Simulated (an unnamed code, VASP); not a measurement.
**InSb3: VASP beside the unnamed code**

File INCAR:

```
PREC = Accurate
ENCUT = 520
EDIFF = 1E-6
ISMEAR = 0
SIGMA = 0.15
LREAL = F
LASPH = T
NELM = 60
ALGO = Normal
ISIF = 2
LWAVE = F
LCHARG = F
GGA = PE
NBANDS = 22
```

KPOINTS

```
regular mesh
0
Gamma
  10 10 10
```

The input POSCAR:

```
InSb3
1.0
    4.7776026914      0.0000000000      0.0000000000
    0.0000000000      4.7776026914      0.0000000000
    0.0000000000      0.0000000000      4.4962018929
In Sb
1 3
Direct
    0.0000000000      0.0000000000      0.0000000000
    0.5000000000      0.0000000000      0.5000000000
    0.0000000000      0.5000000000      0.5000000000
    0.5000000000      0.5000000000      0.0000000000
```

Input for the unnamed code:

```yaml
crystal:
  lattice:
    - [4.7776026914, 0.0, 0.0]
    - [0.0, 4.7776026914, 0.0]
    - [0.0, 0.0, 4.4962018929]
  atoms:
    - { symbol: In, position: [0.0, 0.0, 0.0] }
    - { symbol: Sb, position: [0.5, 0.0, 0.5] }
    - { symbol: Sb, position: [0.0, 0.5, 0.5] }
    - { symbol: Sb, position: [0.5, 0.5, 0.0] }
basis:
  ecutwfc: 420
kpoints:
  mp_grid: { grid: [10, 10, 10] }
hamiltonian:
  xc: pbe
  pseudopotentials: { kind: paw, paw: { folder: soft_1 } }
scf:
  occupations: { method: gaussian, width: 0.15 }
output:
  forces: true
  stress: true
  eigenvalues: true
```

Alike in both runs: task single point; functional PBE; k mesh 10 × 10 × 10; occupations gaussian, width 0.15 eV; no spin polarisation.

|  | VASP | unnamed code |
| --- | --- | --- |
| version | VASP 6.6.1 | unnamed code |
| potentials or method | VASP PAW PBE potentials, release 64 (In_d, Sb) | scalar-relativistic, plane waves, PAW |
| plane-wave cutoff (eV) | 520 | 420 |
| valence electrons in the cell | 28 | 58 |

|  | VASP | unnamed code | unnamed code less VASP |
| --- | --- | --- | --- |
| gap on the k mesh at the Fermi level (eV) | none | none | - |
| pressure (GPa) | 5.1 | 5.2 | +0.09 |
| traceless stress, the component that is largest in VASP (GPa) | -0.05 | -0.06 | -0.004 |

A gap of «none» marks a metal or a gap that the smearing closes. The functional is the same, so the differences come from potentials, cutoffs and numerics. VASP's potentials hold 28 valence electrons a cell and the unnamed code's 58, so a difference there can come from the potentials and not from the codes.

Neither program's run includes spin-orbit coupling.

How long it took:

- unnamed code: 21 s of wall time on 2 threads of an Arm Neoverse N1, started by `dft run input.yaml --threads 2 --pin off --max-ram 4096MiB --backend cpu --events-out ev --progress --plain --runs-dir out`.

Each time is that of a single run on a shared host, so it is rough. A run may also have computed things that aren't shown. The unnamed code was a development build. These times show the scale of the cost.
